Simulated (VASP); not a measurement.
# In (I4/mmm) in VASP: a series of runs

Runs on In. Level: LDA. Tasks: electric field gradients.

Program: VASP 6.6.1. These are calculated values, not measurements. Logs are shortened: lines on timing, memory, paths and dates and some standing lists are left out, and cuts for length are marked.

## 1. The cell of the first run

The structure is tetragonal, space group I4/mmm (No. 139). The conventional cell has a = 3.252 Å, b = 3.252 Å, c = 4.898 Å, α = 90.00°, β = 90.00°, γ = 90.00°. In (site symmetry 4/mmm) has 12 In at 3.25 to 3.36 Å within 4.3 Å.

## 2. Electric field gradients, LDA (zz strain of -1 %)

Input file INCAR:

```
PREC = Accurate ; ENCUT = 400
EDIFF = 1E-8 ; ISMEAR = -1
SIGMA = 0.05 ; LREAL = F
LASPH = T ; NELM = 120
ALGO = Normal ; ISIF = 2
LWAVE = F ; LCHARG = F
GGA = CA ; LEFG = T
NBANDS = 12 ; GGA_COMPAT = F
```

Input file KPOINTS:

```
Automatic mesh
0
Gamma
  14 14 14
```

Input file POSCAR:

```
In
1.0
   -1.6261500000      1.6261500000      2.4492105000
    1.6261500000     -1.6261500000      2.4492105000
    1.6261500000      1.6261500000     -2.4492105000
In
1
Direct
    0.0000000000      0.0000000000      0.0000000000
```

Potentials or basis: VASP PAW LDA potentials, release 64 (In_d).

The run is started by

```bash
cat potpaw_LDA.64/In_d/POTCAR > POTCAR
mpirun -np 1 vasp_std > vasp.out
```

OUTCAR:

```text
PREC = Accurate
   ENCUT = 400
   EDIFF = 1E-8
   ISMEAR = -1
   LREAL = F
   LASPH = T
   NELM = 120
   ISIF = 2
   GGA = CA

 ion  position               nearest neighbor table
   1  0.000  0.000  0.000-

  LATTYP: Found a body centered tetragonal cell.
 ALAT       =     3.2523000000
 C/A-ratio  =     1.5061405774

  Lattice vectors:

 A1 = (  -1.6261500000,   1.6261500000,   2.4492105000)
 A2 = (   1.6261500000,  -1.6261500000,   2.4492105000)
 A3 = (   1.6261500000,   1.6261500000,  -2.4492105000)

Analysis of symmetry for initial positions (statically):
=====================================================================
 Subroutine PRICEL returns:
 Original cell was already a primitive cell.

 Routine SETGRP: Setting up the symmetry group for a
 body centered tetragonal supercell.

 Subroutine GETGRP returns: Found 16 space group operations
 (whereof 16 operations were pure point group operations)
 out of a pool of 16 trial point group operations.

The static configuration has the point symmetry D_4h.

Analysis of symmetry for dynamics (positions and initial velocities):
=====================================================================
 Subroutine PRICEL returns:
 Original cell was already a primitive cell.

 Routine SETGRP: Setting up the symmetry group for a
 body centered tetragonal supercell.

 Subroutine GETGRP returns: Found 16 space group operations
 (whereof 16 operations were pure point group operations)
 out of a pool of 16 trial point group operations.

The dynamic configuration has the point symmetry D_4h.

 Subroutine INISYM returns: Found 16 space group operations
 (whereof 16 operations are pure point group operations),
 and found     1 'primitive' translations

----------------------------------------------------------------------------------------

                                     Primitive cell

  volume of cell :      25.9064

  direct lattice vectors                    reciprocal lattice vectors
    -1.626150000  1.626150000  2.449210500     0.000000000  0.307474710  0.204147418
     1.626150000 -1.626150000  2.449210500     0.307474710  0.000000000  0.204147418
     1.626150000  1.626150000 -2.449210500     0.307474710  0.307474710  0.000000000

  length of vectors
     3.359666608  3.359666608  3.359666608     0.369075691  0.369075691  0.434834905
[... 124 lines left out ...]

  energy without entropy =       -3.20798376  energy(sigma->0) =       -3.20981342

 E-fermi :   7.3642     XC(G=0): -10.5739

 val. band max:        7.3339054447   @ k =   0.2857   0.2143   0.0714
 cond. band min:       7.3895376142   @ k =   0.3571   0.3571   0.0000
 fundamental gap:      0.0556321695
 Fermi energy:         7.3641871525

 k-point     1 :       0.0000    0.0000    0.0000
  band No.  band energies     occupation
      1      -7.2944      2.00000
      2      -7.2013      2.00000
      3      -7.2013      2.00000
      4      -7.1018      2.00000
      5      -7.0085      2.00000
      6      -2.3031      2.00000
      7      17.8394      0.00000
      8      17.8394      0.00000
      9      17.9857      0.00000
     10      19.0208      0.00000
     11      21.4236      0.00000
     12      21.5316      0.00000
[... 331 lines left out ...]
 k-point    24 :       0.2857    0.1429    0.0000
  band No.  band energies     occupation
      1      -7.2445      2.00000
      2      -7.2118      2.00000
      3      -7.1493      2.00000
      4      -7.0146      2.00000
      5      -6.9592      2.00000
      6       0.5627      2.00000
      7       8.3954      0.00000
      8      12.5626      0.00000
      9      15.6299      0.00000
     10      18.2919      0.00000
     11      20.3699      0.00000
     12      21.6940      0.00000

 [... further k-points ...]

------------------------ aborting loop because EDIFF is reached ----------------------------------------

  FORCE on cell =-STRESS in cart. coord.  units (eV):
  Direction    XX          YY          ZZ          XY          YZ          ZX
  --------------------------------------------------------------------------------------
  -------------------------------------------------------------------------------------
  Total       -0.4058033     -0.4058033     -0.3136294      0.0000000     -0.0000000      0.0000000
  in kB      -25.0968300    -25.0968300    -19.3963515      0.0000000     -0.0000000      0.0000000
  external PRESSURE =     -23.1966705 kB  Pullay stress =       0.0000000 kB

 VOLUME and BASIS-vectors are now :
 -----------------------------------------------------------------------------
  energy-cutoff  :      400.00
  volume of cell :       25.91
      direct lattice vectors                 reciprocal lattice vectors
    -1.626150000  1.626150000  2.449210500     0.000000000  0.307474710  0.204147418
     1.626150000 -1.626150000  2.449210500     0.307474710  0.000000000  0.204147418
     1.626150000  1.626150000 -2.449210500     0.307474710  0.307474710  0.000000000

 POSITION                                       TOTAL-FORCE (eV/Angst)
 -----------------------------------------------------------------------------------
      0.00000      0.00000      0.00000         0.000000     -0.000000      0.000000
 -----------------------------------------------------------------------------------
    total drift:                                0.000000      0.000000      0.000000

  FREE ENERGIE OF THE ION-ELECTRON SYSTEM (eV)
  ---------------------------------------------------
  free  energy   TOTEN  =        -3.2116430873 eV

  energy  without entropy=       -3.2079837565  energy(sigma->0) =       -3.20981342

 Electric field gradients (V/A^2)
---------------------------------------------------------------------
 ion       V_xx      V_yy      V_zz      V_xy      V_xz      V_yz
---------------------------------------------------------------------
   1      -8.856    -8.856    17.713     0.003     0.002     0.002
---------------------------------------------------------------------

 Electric field gradients after diagonalization (V/A^2)
 (convention: |V_zz| > |V_xx| > |V_yy|)
----------------------------------------------------------------------
 ion       V_xx      V_yy      V_zz     asymmetry (V_yy - V_xx)/ V_zz
----------------------------------------------------------------------
   1      -8.859    -8.854    17.713       0.000
----------------------------------------------------------------------

           NMR quadrupolar parameters

 Cq : quadrupolar parameter    Cq=e*Q*V_zz/h
 eta: asymmetry parameters     (V_yy - V_xx)/ V_zz
 Q  : nuclear electric quadrupole moment in mb (millibarn)
----------------------------------------------------------------------
 ion       Cq(MHz)       eta       Q (mb)
----------------------------------------------------------------------
   1       0.043       0.000       1.000
----------------------------------------------------------------------
```

OSZICAR:

```text
N       E                     dE             d eps       ncg     rms          rms(c)
DAV:   1     0.712502212662E+02    0.71250E+02   -0.53172E+03  6004   0.115E+03
DAV:   2     0.177527359803E+00   -0.71073E+02   -0.69184E+02  6144   0.266E+02
DAV:   3    -0.317112770152E+01   -0.33487E+01   -0.33397E+01  7040   0.604E+01
DAV:   4    -0.324320856890E+01   -0.72081E-01   -0.72062E-01  7312   0.873E+00
DAV:   5    -0.324660542544E+01   -0.33969E-02   -0.33968E-02  8204   0.168E+00    0.244E+00
DAV:   6    -0.321871546530E+01    0.27890E-01   -0.40570E-02  7412   0.411E+00    0.119E+00
DAV:   7    -0.321230578086E+01    0.64097E-02   -0.11473E-02  8284   0.194E+00    0.254E-01
DAV:   8    -0.321164508611E+01    0.66069E-03   -0.75968E-04  7164   0.512E-01    0.194E-02
DAV:   9    -0.321164289183E+01    0.21943E-05   -0.12036E-05  8820   0.431E-02    0.163E-02
DAV:  10    -0.321164308611E+01   -0.19429E-06   -0.49703E-07  6708   0.793E-03    0.390E-04
DAV:  11    -0.321164308734E+01   -0.12305E-08   -0.19060E-08  6552   0.198E-03
   1 F= -.32116431E+01 E0= -.32098134E+01  d E =-.365933E-02
```

It took 27 s on 1 thread of Intel Xeon (Emerald Rapids), shared host; peak memory 0.17 GiB.

What came out:

| Item | Value |
| --- | --- |
| Free energy | -3.2116 eV |
| Pressure | -2.3 GPa |
| Band gap on the k mesh | zero (an odd number of electrons rules out a gap without spin polarisation) |
| Largest electric field gradient by atom | In +17.7 V/Å² |

Stress tensor (GPa, compression positive):
```
-2.51  0.00  0.00
 0.00 -2.51  0.00
 0.00  0.00 -1.94
```

Electric field gradients, principal values (V/Å²):
```
atom   least  middle  greatest (by size)
1 In  -8.854  -8.859              17.713
```

Caveat: the cell differs from its parent crystal (zz strain of -1 %); without QUAD_EFG the Cq values of the log hold for a quadrupole moment of 1 mb, not for the nuclei; spin-orbit coupling is left out, which moves the levels of the heavy elements.

## 3. Electric field gradients, LDA (equal xx and yy strain of +1 %)

Input file INCAR:

```
PREC = Accurate
ENCUT = 400
EDIFF = 1E-8
ISMEAR = -1
SIGMA = 0.05
LREAL = False
LASPH = True
NELM = 120
ALGO = Normal
ISIF = 2
LWAVE = False
LCHARG = False
GGA = CA
LEFG = True
NBANDS = 12
GGA_COMPAT = False
```

Input file KPOINTS:

```
regular mesh
0
Gamma
  14 14 14
```

Input file POSCAR:

```
In
1.0
   -1.6424115000      1.6424115000      2.4739500000
    1.6424115000     -1.6424115000      2.4739500000
    1.6424115000      1.6424115000     -2.4739500000
In
1
Direct
    0.0000000000      0.0000000000      0.0000000000
```

Potentials or basis: VASP PAW LDA potentials, release 64 (In_d).

The run is started by

```bash
cat potpaw_LDA.64/In_d/POTCAR > POTCAR
mpirun -np 1 vasp_std > vasp.out
```

OUTCAR:

```text
PREC = Accurate
   ENCUT = 400
   EDIFF = 1E-8
   ISMEAR = -1
   LREAL = False
   LASPH = True
   NELM = 120
   ISIF = 2
   GGA = CA

 ion  position               nearest neighbor table
   1  0.000  0.000  0.000-

  LATTYP: Found a body centered tetragonal cell.
 ALAT       =     3.2848230000
 C/A-ratio  =     1.5062912066

  Lattice vectors:

 A1 = (  -1.6424115000,   1.6424115000,   2.4739500000)
[... 566 lines left out ...]
 -----------------------------------------------------------------------------------
    total drift:                                0.000000      0.000000     -0.000000

  FREE ENERGIE OF THE ION-ELECTRON SYSTEM (eV)
  ---------------------------------------------------
  free  energy   TOTEN  =        -3.1980668488 eV

  energy  without entropy=       -3.1943280535  energy(sigma->0) =       -3.19619745

 Electric field gradients (V/A^2)
---------------------------------------------------------------------
 ion       V_xx      V_yy      V_zz      V_xy      V_xz      V_yz
---------------------------------------------------------------------
   1      -8.467    -8.467    16.934     0.003     0.001     0.001
---------------------------------------------------------------------

 Electric field gradients after diagonalization (V/A^2)
 (convention: |V_zz| > |V_xx| > |V_yy|)
----------------------------------------------------------------------
 ion       V_xx      V_yy      V_zz     asymmetry (V_yy - V_xx)/ V_zz
----------------------------------------------------------------------
   1      -8.470    -8.464    16.934       0.000
----------------------------------------------------------------------

           NMR quadrupolar parameters

 Cq : quadrupolar parameter    Cq=e*Q*V_zz/h
 eta: asymmetry parameters     (V_yy - V_xx)/ V_zz
 Q  : nuclear electric quadrupole moment in mb (millibarn)
----------------------------------------------------------------------
 ion       Cq(MHz)       eta       Q (mb)
----------------------------------------------------------------------
   1       0.041       0.000       1.000
----------------------------------------------------------------------
```

OSZICAR:

```text
N       E                     dE             d eps       ncg     rms          rms(c)
DAV:   1     0.704748460936E+02    0.70475E+02   -0.54217E+03  6064   0.115E+03
DAV:   2     0.163470160237E+00   -0.70311E+02   -0.68495E+02  6216   0.261E+02
DAV:   3    -0.315364245646E+01   -0.33171E+01   -0.33091E+01  6964   0.600E+01
DAV:   4    -0.322710771597E+01   -0.73465E-01   -0.73444E-01  7336   0.885E+00
DAV:   5    -0.323075900167E+01   -0.36513E-02   -0.36512E-02  8224   0.175E+00    0.228E+00
DAV:   6    -0.320462539934E+01    0.26134E-01   -0.38245E-02  7468   0.393E+00    0.112E+00
DAV:   7    -0.319867297289E+01    0.59524E-02   -0.10969E-02  8020   0.186E+00    0.242E-01
DAV:   8    -0.319806818162E+01    0.60479E-03   -0.73993E-04  7124   0.503E-01    0.202E-02
DAV:   9    -0.319806665402E+01    0.15276E-05   -0.11853E-05  8980   0.423E-02    0.161E-02
DAV:  10    -0.319806684749E+01   -0.19347E-06   -0.48555E-07  6696   0.804E-03    0.329E-04
DAV:  11    -0.319806684880E+01   -0.13076E-08   -0.19335E-08  6168   0.200E-03
   1 F= -.31980668E+01 E0= -.31961975E+01  d E =-.373880E-02
```

stdout:

```text
POSCAR found type information on POSCAR In
 POSCAR found :  1 types and       1 ions
 scaLAPACK will be used
 LDA part: xc-table for (Slater(with rela. corr.)+CA(PZ))
 , standard interpolation
 POSCAR, INCAR and KPOINTS ok, starting setup
 FFT: planning ... GRIDC
 FFT: planning ... GRID_SOFT
 FFT: planning ... GRID
 WAVECAR not read
 entering main loop
ion   1
```

Wall time 36 s (1 thread of Intel Xeon (Emerald Rapids), shared host); peak memory 0.17 GiB.

What came out:

| Quantity | Value |
| --- | --- |
| Free energy | -3.1981 eV |
| Pressure | -3.4 GPa |
| Band gap on the k mesh | zero (an odd number of electrons rules out a gap without spin polarisation) |
| Largest electric field gradient by atom | In +16.9 V/Å² |

Levels at points of the mesh, in eV from the Fermi level:
```csv
k point,band 3,band 4,band 5,band 6,band 7,band 8,band 9,band 10
"(0.00, 0.00, 0.00)",-14.53,-14.44,-14.35,-9.45,10.21,10.21,10.35,11.60
"(0.50, 0.00, 0.00)",-14.51,-14.26,-14.23,-4.39,-3.29,7.42,8.75,11.07
"(0.50, 0.50, 0.00)",-14.26,-14.24,-14.17,-1.96,-1.87,3.47,3.85,7.01
"(0.50, 0.50, 0.50)",-14.25,-14.21,-14.21,-2.94,-2.56,4.50,4.50,8.00
```

Electric field gradients, principal values (V/Å²):
```tsv
atom	least	middle	greatest (by size)
1 In	-8.464	-8.470	16.934
```

Caveat: the cell differs from its parent crystal (equal xx and yy strain of +1 %); the cell stands under tension; without QUAD_EFG the Cq values of the log hold for a quadrupole moment of 1 mb, not for the nuclei; spin-orbit coupling is left out, which moves the levels of the heavy elements.

(Part 1 of 2 ends here.)

The gap in the log of VASP goes by the Fermi energy; the results here count the filled bands.